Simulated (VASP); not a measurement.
**ZnH5: relaxation of cell and atoms with PBE**

Crystal: ZnH5.

```
Zn H
1.0
    -2.27420    2.27420    2.39543
     2.27420   -2.27420    2.39543
     2.27420    2.27420   -2.39543
Zn H
1 5
Direct
  0.50000 0.50000 0.00000
  0.00000 0.70816 0.70816
  0.00000 0.29184 0.29184
  0.29184 0.00000 0.29184
  0.70816 0.00000 0.70816
  0.00000 0.00000 0.00000
```

The cell was generated, and may not be a known phase.

```yaml
Program: VASP 6.6.1
Task: relaxation of cell and atoms
Functional: PBE
Potentials_or_basis: VASP PAW PBE potentials, release 64 (Zn, H)
Cutoff: 600 eV
k_mesh: 6 × 6 × 6
Occupations: gaussian, width 0.1 eV
Spin: no spin polarisation
Dipole_correction: no
Further_INCAR_settings: ALGO = Normal; EDIFF = 1e-06; IBRION = 2; EDIFFG = -0.04; NSW = 90; ISIF = 3
```

```yaml
Relaxed_volume: 11.73 Å³/atom
Relaxed_cell: a = 4.624 Å, b = 4.624 Å, c = 4.624 Å, α = 101.30°, β = 101.30°, γ = 127.46°
Space_group_after_relaxing_to_0.1_Å: I4/mmm (No. 139)
Energy_gained_by_relaxing: 661.2 meV/atom
Ionic_steps: 54
Pressure_after_relaxing: -0.2 GPa
Largest_force_after_relaxing: 0.011 eV/Å
Band_gap_on_the_k_mesh: zero (an odd number of electrons rules out a gap without spin polarisation)
```

Forces in eV/Å, atoms in the order of the input:
```
Zn   0.000  0.000  0.000
H    0.011  0.000  0.000
H   -0.011  0.000  0.000
H    0.000 -0.011  0.000
H    0.000  0.011  0.000
H    0.000  0.000  0.000
```

Stress tensor (GPa, compression positive):
```
-0.10  0.00  0.00
 0.00 -0.10  0.00
 0.00  0.00 -0.32
```

The path:
```
step  energy change (eV)  largest force (eV/Å)  pressure (GPa)  volume (Å³)
   1              0.0000                0.0548          -11.80        49.56
   3             -0.8145                0.3275           -4.23        40.11
   5             -0.8862                0.4632            0.03        37.73
   7             -0.9784                0.6865            0.42        37.03
   9             -1.6086                0.2417           17.16        35.12
  11             -1.6944                0.6326           10.10        35.53
  13             -1.6986                0.4743           11.19        35.45
  15             -1.7522                0.0121           13.41        35.98
  17             -1.9660                0.0385            8.43        38.10
  19             -2.5006                0.0313            1.29        48.47
  21             -2.6239                2.7568            1.79        66.01
  23             -2.9772                0.2717           -2.85        80.65
  25             -3.0119                0.4408           -3.12        82.63
  27             -3.2718                0.2072           -2.74        86.71
  29             -2.9933                7.2914            3.61        97.64
  31             -3.4803                2.7152           -0.54        92.96
  33             -3.6328                2.0247           -0.87        96.17
  35             -3.7341                1.0927           -1.00       100.43
  37             -3.7785                0.3598           -1.69        97.94
  39             -3.7849                0.0316           -2.06        96.47
  41             -3.8095                0.0135           -1.97        94.58
  43             -3.8922                0.2004           -1.39        86.38
  45             -3.9218                0.3419           -0.57        79.24
  47             -3.9288                0.1299            0.00        78.13
  49             -3.9508                0.1428           -0.17        75.65
  51             -3.9473                0.7335           -1.24        70.54
  53             -3.9659                0.0085           -0.33        70.90
  54             -3.9671                0.0115           -0.17        70.36
```

Final structure:
```xyz
6
Lattice="-2.9319 2.9319 2.0464 2.9319 -2.9319 2.0464 2.9319 2.9319 -2.0464" Properties=species:S:1:pos:R:3 pbc="T T T"
Zn    0.0000    0.0000    2.0464
H     3.3050    0.0000    0.0000
H     2.5588    0.0000    0.0000
H     0.0000    2.5588    0.0000
H     0.0000    3.3050    0.0000
H     0.0000    0.0000    0.0000
```

Levels at points of the mesh, in eV from the Fermi level:
```csv
k point,band 4,band 5,band 6,band 7,band 8,band 9,band 10,band 11,band 12
"(0.00, 0.00, 0.00)",-6.81,-6.70,-6.70,-4.45,-3.98,3.22,3.22,3.44,5.64
"(0.50, 0.00, 0.00)",-6.76,-6.72,-6.69,-6.51,-3.27,-1.78,3.15,4.11,4.30
"(0.50, 0.50, 0.00)",-6.80,-6.70,-6.69,-4.83,-4.56,2.77,2.82,4.93,5.40
"(0.50, 0.50, 0.50)",-6.69,-6.69,-6.67,-4.63,-4.19,0.33,0.33,3.50,3.80
```

It took 17 min on 1 thread of Intel Xeon 8259CL, with other jobs on the host, peak memory 0.21 GiB.

Caveat: the volume moved by over 15 % at a fixed basis, so the end points are rough; an odd number of electrons without spin polarisation forces a metal; a magnetic or distorted state may lie lower.
